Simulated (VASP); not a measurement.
Cr:

```xyz
1
Lattice="-1.3942 1.3942 1.3942 1.3942 -1.3942 1.3942 1.3942 1.3942 -1.3942" Properties=species:S:1:pos:R:3 pbc="T T T"
Cr    0.0000    0.0000    0.0000
```

Base run:

- Program: VASP 6.6.1
- Functional: LDA
- Potentials or basis: VASP PAW LDA potentials, release 64 (Cr_pv)
- Cutoff: 500 eV
- k mesh: 16 × 16 × 16
- Occupations: methfessel-paxton, width 1 eV
- Spin: no spin polarisation

Its results: band gap on the k mesh zero (bands 6 and 7 overlap by 3.70 eV); pressure -2.2 GPa.

The run is repeated on the same cell with these changes: occupations from methfessel-paxton, width 1 eV to gaussian, width 0.6 eV. What comes out?

Band gap on the k mesh zero (bands 6 and 7 overlap by 3.71 eV); pressure 1.0 GPa.

Caveats: so wide a smearing shifts energies and pressures; an empty level that is flat over the whole mesh can mark a ghost state of the potentials, or a narrow d or f band; the run has no spin polarisation.

Cost: of two timed runs behind this (LDA single point), the shorter took 22 s of wall time and the longer 32 s, on one MPI rank of AMD EPYC 7R13. Launch command: `mpirun -np 1 vasp_std > vasp.out`. The machines were shared with other jobs.
